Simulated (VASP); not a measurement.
# In2Sb3 (P-3m1) in VASP: notebook

Runs on In2Sb3. Level: PBE. Tasks: single point, relaxation of cell and atoms.

All numbers are computed with VASP 6.6.1; they aren't measurements. Logs are shortened: lines on timing, memory, paths and dates and some standing lists are left out, and cuts for length are marked.

**1. The cell of the first run**

Symmetry: P-3m1, No. 164, trigonal system. The conventional cell has a = 4.908 Å, b = 4.908 Å, c = 7.871 Å, α = 90.00°, β = 90.00°, γ = 120.00°. Within 4.1 Å of In (site symmetry 3m) lie 7 Sb at 3.10 to 3.55 Å and 3 In at 3.87 Å. Within 4.1 Å of Sb (site symmetry -3m) lie 6 In at 3.12 Å. Within 3.9 Å of Sb (site symmetry 3m) lie 3 Sb at 2.99 Å and 4 In at 3.10 to 3.55 Å.

**2. Single point, PBE**

INCAR

```
ALGO     = Fast           # electronic algorithm
EDIFF    = 1E-6           # SCF threshold, eV
ENCUT    = 520            # plane-wave cutoff, eV
GGA      = PE             # functional
ISIF     = 2              # what is computed and relaxed
ISMEAR   = 0              # smearing method
LASPH    = True           # aspherical terms in the spheres
LCHARG   = False          # write CHGCAR
LREAL    = False          # projectors in reciprocal space
LWAVE    = False          # write WAVECAR
NBANDS   = 28             # bands
NELM     = 100            # most SCF steps
PREC     = Accurate       # precision mode
SIGMA    = 0.1            # smearing width, eV
```

KPOINTS

```
k-points
0
Gamma
  9 9 6
```

POSCAR

```
In2Sb3
1.0
    4.9075643514      0.0000000000      0.0000000000
   -2.4537821757      4.2500753990      0.0000000000
    0.0000000000      0.0000000000      7.8709262167
In Sb
2 3
Direct
    0.3333333333      0.6666666667      0.1674570074
    0.6666666667      0.3333333333      0.8325429926
    0.0000000000      0.0000000000      0.0000000000
    0.3333333333      0.6666666667      0.5610716817
    0.6666666667      0.3333333333      0.4389283183
```

Potentials or basis: VASP PAW PBE potentials, release 64 (In_d, Sb).

Launch:

```bash
> cat potpaw_PBE.64/In_d/POTCAR potpaw_PBE.64/Sb/POTCAR > POTCAR
> mpirun -np 1 vasp_std > vasp.out
```

OUTCAR:

```text
EDIFF = 1E-6
   ENCUT = 520
   GGA = PE
   ISIF = 2
   ISMEAR = 0
   LASPH = True
   LREAL = False
   NELM = 100
   PREC = Accurate

 ion  position               nearest neighbor table
   1  0.333  0.667  0.167-   4 3.10   3 3.12   3 3.12   3 3.12   5 3.55   5 3.55   5 3.55   2 3.87
                             2 3.87   2 3.87
   2  0.667  0.333  0.833-   5 3.10   3 3.12   3 3.12   3 3.12   4 3.55   4 3.55   4 3.55   1 3.87
                             1 3.87   1 3.87
   3  0.000  0.000  0.000-   1 3.12   2 3.12   1 3.12   2 3.12   2 3.12   1 3.12
   4  0.333  0.667  0.561-   5 2.99   5 2.99   5 2.99   1 3.10   2 3.55   2 3.55   2 3.55
   5  0.667  0.333  0.439-   4 2.99   4 2.99   4 2.99   2 3.10   1 3.55   1 3.55   1 3.55

  LATTYP: Found a hexagonal cell.
 ALAT       =     4.9075643514
 C/A-ratio  =     1.6038355594

  Lattice vectors:

 A1 = (   4.9075643514,   0.0000000000,   0.0000000000)
 A2 = (  -2.4537821757,   4.2500753990,   0.0000000000)
 A3 = (   0.0000000000,   0.0000000000,   7.8709262167)

Analysis of symmetry for initial positions (statically):
=====================================================================
 Subroutine PRICEL returns:
 Original cell was already a primitive cell.

 Routine SETGRP: Setting up the symmetry group for a
 hexagonal supercell.

 Subroutine GETGRP returns: Found 12 space group operations
 (whereof 12 operations were pure point group operations)
 out of a pool of 24 trial point group operations.

The static configuration has the point symmetry D_3d.

Analysis of symmetry for dynamics (positions and initial velocities):
=====================================================================
 Subroutine PRICEL returns:
 Original cell was already a primitive cell.

 Routine SETGRP: Setting up the symmetry group for a
 hexagonal supercell.

 Subroutine GETGRP returns: Found 12 space group operations
 (whereof 12 operations were pure point group operations)
 out of a pool of 24 trial point group operations.

The dynamic configuration has the point symmetry D_3d.

 Subroutine INISYM returns: Found 12 space group operations
 (whereof 12 operations are pure point group operations),
 and found     1 'primitive' translations

----------------------------------------------------------------------------------------

                                     Primitive cell

  volume of cell :     164.1680

  direct lattice vectors                    reciprocal lattice vectors
     4.907564351  0.000000000  0.000000000     0.203767068  0.117644972  0.000000000
    -2.453782176  4.250075399  0.000000000     0.000000000  0.235289943  0.000000000
     0.000000000  0.000000000  7.870926217     0.000000000  0.000000000  0.127049851

  length of vectors
     4.907564351  4.907564351  7.870926217     0.235289943  0.235289943  0.127049851

  position of ions in fractional coordinates (direct lattice)
     0.333333333  0.666666667  0.167457007
     0.666666667  0.333333333  0.832542993
     0.000000000  0.000000000  0.000000000
     0.333333333  0.666666667  0.561071682
     0.666666667  0.333333333  0.438928318

  ion indices of the primitive-cell ions
   primitive index   ion index
                 1           1
                 2           2
                 3           3
                 4           4
                 5           5

----------------------------------------------------------------------------------------

 KPOINTS: k-points

Automatic generation of k-mesh.
 Grid dimensions read from file:
 generate k-points for:    9    9    6

 Generating k-lattice:

  Cartesian coordinates                     Fractional coordinates (reciprocal lattice)
     0.022640785  0.013071664  0.000000000     0.111111111 -0.000000000  0.000000000
     0.000000000  0.026143327  0.000000000     0.000000000  0.111111111  0.000000000
     0.000000000  0.000000000  0.021174975     0.000000000  0.000000000  0.166666667

  Length of vectors
     0.026143327  0.026143327  0.021174975

  Shift w.r.t. Gamma in fractional coordinates (k-lattice)
     0.000000000  0.000000000  0.000000000

 Subroutine IBZKPT returns following result:
 ===========================================

 Found     62 irreducible k-points:

 Following reciprocal coordinates:
            Coordinates               Weight
  0.000000  0.000000  0.000000      1.000000
  0.111111  0.000000  0.000000      6.000000
  0.222222  0.000000  0.000000      6.000000
  0.333333  0.000000  0.000000      6.000000
  0.444444  0.000000  0.000000      6.000000
  0.111111  0.111111  0.000000      6.000000
[... 16 lines left out ...]
  0.222222  0.111111  0.166667     12.000000
 -0.111111  0.333333  0.166667     12.000000
 [... further k-points ...]
   k-points           NKPTS =     62   k-points in BZ     NKDIM =     62   number of bands    NBANDS=     28
   number of dos      NEDOS =    301   number of ions     NIONS =      5
   total plane-waves  NPLWV =  77760
   dimension x,y,z NGX =    36 NGY =   36 NGZ =   60
   dimension x,y,z NGXF=    72 NGYF=   72 NGZF=  120
   ions per type =               2   3
   NGX,Y,Z   is equivalent  to a cutoff of  12.20, 12.20, 12.67 a.u.
   NGXF,Y,Z  is equivalent  to a cutoff of  24.39, 24.39, 25.35 a.u.
 SYSTEM =  unknown system
   PREC   = accura    normal or accurate (medium, high low for compatibility)
   ISTART =      0    job   : 0-new  1-cont  2-samecut
   ICHARG =      2    charge: 1-file 2-atom 10-const
   ISPIN  =      1    spin polarized calculation?
   LNONCOLLINEAR =      F non collinear calculations
   LSORBIT =      F    spin-orbit coupling
   LASPH  =      T    aspherical Exc in radial PAW
   ENCUT  =  520.0 eV  38.22 Ry    6.18 a.u.   9.12  9.12 14.63*2*pi/ulx,y,z
   NELM   =    100;   NELMIN=  2; NELMDL= -5     # of ELM steps
   EDIFF  = 0.1E-05   stopping-criterion for ELM
   LREAL  =      F    real-space projection
   EDIFFG = 0.1E-04   stopping-criterion for IOM
   NSW    =      0    number of steps for IOM
   IBRION =     -1    ionic relax: 0-MD 1-quasi-New 2-CG
   NFREE  =      0    steps in history (QN), initial steepest desc. (CG)
   ISIF   =      2    stress and relaxation
   ISYM   =      2    0-nonsym 1-usesym 2-fastsym
   POTIM  = 0.5000    time-step for ionic-motion
   TEBEG  =    0.0;   TEEND  =   0.0 temperature during run
   PSTRESS=    0.0 pullay stress
   NELECT =      41.0000    total number of electrons
   NUPDOWN=      -1.0000    fix difference up-down
   EMIN   =  10.00;   EMAX   =-10.00  energy-range for DOS
   EFERMI =   0.00;   METHOD = LEGACY
   ISMEAR =     0;   SIGMA  =   0.10  broadening in eV -4-tet -1-fermi 0-gaus
   EFERMI_NEDOS =   21; number of points for ismear=-14 and -15
   IALGO  =     68    algorithm
   IMIX   =      4    mixing-type and parameters
     AMIX     =   0.40;   BMIX     =  1.00
     AMIX_MAG =   1.60;   BMIX_MAG =  1.00
  volume/ion in A,a.u.               =      32.83       221.57
  Fermi-wavevector in a.u.,A,eV,Ry     =   1.030956  1.948224 14.461216  1.062869
  Thomas-Fermi vector in A             =   2.165080
   LORBIT       =      0    0 simple, 1 ext, 2 COOP (PROOUT), +10 PAW based schemes
   GGA     = PE    functional components
   LHFCALC =     F    Hartree Fock is set to
   AEXX    =    0.0000 exact exchange contribution
   IVDW    =     0    specifies the selected vdW correction
   LEPSILON=     F    determine dielectric tensor
   LRPA    =     F    only Hartree local field effects (RPA)
 non-spin polarized calculation
 RMM-DIIS sequential band-by-band and
 Gauss-broadening in eV      SIGMA  =   0.10
  energy-cutoff  :      520.00
  volume of cell :      164.17
 maximum number of plane-waves:      4439
   NGX = 19   NGY = 19   NGZ = 29

 number of electron      41.0000019 magnetization

 Free energy of the ion-electron system (eV)
  ---------------------------------------------------
  ext. energy  EPLUGINS =         0.00000000
  ---------------------------------------------------
  free energy    TOTEN  =       -17.04365092 eV

  energy without entropy =      -17.02671260  energy(sigma->0) =      -17.03518176

 E-fermi :   5.6846     XC(G=0):  -9.0955

 val. band max:        5.6792145225   @ k =   0.2222   0.2222   0.5000
 cond. band min:       5.6968255030   @ k =   0.3333   0.1111   0.1667
 fundamental gap:      0.0176109805
 Fermi energy:         5.6845688434

 k-point     1 :       0.0000    0.0000    0.0000
  band No.  band energies     occupation
      1      -8.8192      2.00000
      2      -8.8192      2.00000
      3      -8.8163      2.00000
      4      -8.8083      2.00000
      5      -8.8083      2.00000
      6      -8.8018      2.00000
[... 20 lines left out ...]
     27       7.5268      0.00000
     28       9.1853      0.00000

 k-point     2 :       0.1111    0.0000    0.0000
  band No.  band energies     occupation
      1      -8.8262      2.00000
      2      -8.8191      2.00000
      3      -8.8156      2.00000
      4      -8.8065      2.00000
      5      -8.8060      2.00000
      6      -8.7985      2.00000
[... 20 lines left out ...]
     27       8.6704      0.00000
     28       9.2991      0.00000

 k-point     3 :       0.2222    0.0000    0.0000
  band No.  band energies     occupation
      1      -8.8386      2.00000
      2      -8.8197      2.00000
      3      -8.8135      2.00000
      4      -8.8023      2.00000
      5      -8.8009      2.00000
      6      -8.7934      2.00000
[... 20 lines left out ...]
     27       9.4967      0.00000
     28       9.8320      0.00000

 k-point     4 :       0.3333    0.0000    0.0000
  band No.  band energies     occupation
      1      -8.8504      2.00000
      2      -8.8211      2.00000
      3      -8.8105      2.00000
      4      -8.8003      2.00000
      5      -8.7928      2.00000
      6      -8.7888      2.00000
[... 578 lines left out ...]
     27       9.2453      0.00000
     28       9.6327      0.00000

 k-point    23 :       0.2222    0.1111    0.1667
  band No.  band energies     occupation
      1      -8.8457      2.00000
      2      -8.8187      2.00000
      3      -8.8140      2.00000
      4      -8.8041      2.00000
      5      -8.7928      2.00000
      6      -8.7904      2.00000
[... 20 lines left out ...]
     27       9.7846      0.00000
     28      10.2437      0.00000

 k-point    24 :      -0.1111    0.3333    0.1667
  band No.  band energies     occupation
      1      -8.8457      2.00000
      2      -8.8178      2.00000
      3      -8.8146      2.00000
      4      -8.8043      2.00000
      5      -8.7936      2.00000
      6      -8.7887      2.00000
[... 20 lines left out ...]
     27       9.6564      0.00000
     28      10.1111      0.00000

 [... further k-points ...]

------------------------ aborting loop because EDIFF is reached ----------------------------------------

  FORCE on cell =-STRESS in cart. coord.  units (eV):
  Direction    XX          YY          ZZ          XY          YZ          ZX
  --------------------------------------------------------------------------------------
  -------------------------------------------------------------------------------------
  Total        0.0134451      0.0134451     -0.0153430     -0.0000000      0.0000000      0.0000000
  in kB        0.1312154      0.1312154     -0.1497383     -0.0000000      0.0000000      0.0000000
  external PRESSURE =       0.0375641 kB  Pullay stress =       0.0000000 kB

 VOLUME and BASIS-vectors are now :
 -----------------------------------------------------------------------------
  energy-cutoff  :      520.00
  volume of cell :      164.17
      direct lattice vectors                 reciprocal lattice vectors
     4.907564351  0.000000000  0.000000000     0.203767068  0.117644972  0.000000000
    -2.453782176  4.250075399  0.000000000     0.000000000  0.235289943  0.000000000
     0.000000000  0.000000000  7.870926217     0.000000000  0.000000000  0.127049851

 POSITION                                       TOTAL-FORCE (eV/Angst)
 -----------------------------------------------------------------------------------
     -0.00000      2.83338      1.31804        -0.000000      0.000000      0.000313
      2.45378      1.41669      6.55288         0.000000     -0.000000     -0.000313
      0.00000      0.00000      0.00000         0.000000      0.000000      0.000000
     -0.00000      2.83338      4.41615         0.000000      0.000000      0.008327
      2.45378      1.41669      3.45477         0.000000     -0.000000     -0.008327
 -----------------------------------------------------------------------------------
    total drift:                                0.000000      0.000000      0.000000

  FREE ENERGIE OF THE ION-ELECTRON SYSTEM (eV)
  ---------------------------------------------------
  free  energy   TOTEN  =       -17.0436509211 eV

  energy  without entropy=      -17.0267125959  energy(sigma->0) =      -17.03518176
```

Wall time 7 min (1 thread of Oxide Virtual Turin-like, shared host); peak memory 0.38 GiB.

Results:

* Free energy: -17.0437 eV
* Pressure: 0.0 GPa
* Largest force: 0.008 eV/Å
* Band gap on the k mesh: zero (an odd number of electrons rules out a gap without spin polarisation)

Forces on the atoms (eV/Å):
```
In   0.000  0.000  0.000
In   0.000  0.000  0.000
Sb   0.000  0.000  0.000
Sb   0.000  0.000  0.008
Sb   0.000  0.000 -0.008
```

Caveat: spin-orbit coupling is left out, which moves the levels of the heavy elements; an odd number of electrons without spin polarisation forces a metal; a magnetic or distorted state may lie lower.

**3. Relaxation of cell and atoms, PBE**

This run uses another cell than the first one, of 32.60 Å³/atom.

INCAR

```
PREC = Accurate
ENCUT = 600
EDIFF = 1E-6
ISMEAR = 0
SIGMA = 0.1
LREAL = False
LASPH = True
NELM = 60
ALGO = Fast
ISIF = 3
LWAVE = False
LCHARG = False
GGA = PE
IBRION = 2
NSW = 100
EDIFFG = -0.01
```

KPOINTS

```
Automatic mesh
0
Gamma
  9 9 6
```

POSCAR

```
In2Sb3
1.0
    4.9064912111      0.0000000000      0.0000000000
   -2.4532456056      4.2491460323      0.0000000000
    0.0000000000      0.0000000000      7.8179949851
In Sb
2 3
Direct
    0.3333333333      0.6666666667      0.1680593561
    0.6666666667      0.3333333333      0.8319406439
    0.0000000000      0.0000000000      0.0000000000
    0.3333333333      0.6666666667      0.5625089414
    0.6666666667      0.3333333333      0.4374910586
```

Potentials or basis: VASP PAW PBE potentials, release 64 (In_d, Sb).

Launch:

```bash
> cat potpaw_PBE.64/In_d/POTCAR potpaw_PBE.64/Sb/POTCAR > POTCAR
> mpirun -np 1 vasp_std > vasp.out
```

Wall time 26 min (1 thread of Oxide Virtual Turin-like, shared host); peak memory 0.49 GiB.

The run converged. Its results:

```yaml
Free_energy: -17.0436 eV
Relaxed_volume: 32.76 Å³/atom
Relaxed_cell: a = 4.905 Å, b = 4.905 Å, c = 7.862 Å, α = 90.00°, β = 90.00°, γ = 120.00°
Space_group_after_relaxing_to_0.1_Å: P-3m1 (No. 164)
Energy_gained_by_relaxing: 0.2 meV/atom
Ionic_steps: 13
Pressure_after_relaxing: 0.0 GPa
Largest_force_after_relaxing: 0.010 eV/Å
Band_gap_on_the_k_mesh: zero (an odd number of electrons rules out a gap without spin polarisation)
```

Forces in eV/Å, atoms in the order of the input:
```
In   0.000  0.000  0.002
In   0.000  0.000 -0.002
Sb   0.000  0.000  0.000
Sb   0.000  0.000 -0.010
Sb   0.000  0.000  0.010
```

The path:
| step | energy change (eV) | largest force (eV/Å) | pressure (GPa) | volume (Å³) |
| --- | --- | --- | --- | --- |
| 1 | 0.0000 | 0.0290 | 0.20 | 162.99 |
| 2 | -0.0006 | 0.0212 | 0.09 | 163.94 |
| 3 | 0.0003 | 0.0494 | -0.26 | 164.88 |
| 4 | -0.0005 | 0.0306 | -0.11 | 164.25 |
| 5 | -0.0005 | 0.0270 | -0.10 | 164.13 |
| 6 | -0.0006 | 0.0240 | -0.08 | 164.04 |
| 7 | -0.0006 | 0.0226 | -0.06 | 163.99 |
| 8 | -0.0006 | 0.0219 | -0.06 | 163.96 |
| 9 | -0.0008 | 0.0202 | -0.05 | 163.98 |
| 10 | -0.0009 | 0.0184 | -0.04 | 164.00 |
| 11 | -0.0009 | 0.0076 | 0.08 | 163.77 |
| 12 | -0.0009 | 0.0104 | 0.00 | 163.83 |
| 13 | -0.0009 | 0.0098 | 0.02 | 163.81 |

Final structure:
```
In Sb
1.0
     4.90506    0.00000    0.00000
    -2.45253    4.24791    0.00000
     0.00000    0.00000    7.86190
In Sb
2 3
Direct
  0.33333 0.66667 0.16758
  0.66667 0.33333 0.83242
  0.00000 0.00000 0.00000
  0.33333 0.66667 0.56221
  0.66667 0.33333 0.43779
```

Levels at points of the mesh, in eV from the Fermi level:
```
           k point  band 18  band 19  band 20  band 21  band 22  band 23
(0.00, 0.00, 0.00)    -1.09    -1.09    -0.77     0.27     1.02     1.02
(0.00, 0.00, 0.50)    -1.03    -1.03    -0.71     0.03     0.89     0.89
```

Caveat: spin-orbit coupling is left out, which moves the levels of the heavy elements; an odd number of electrons without spin polarisation forces a metal; a magnetic or distorted state may lie lower.

The gap in the log of VASP goes by the Fermi energy; the results here count the filled bands.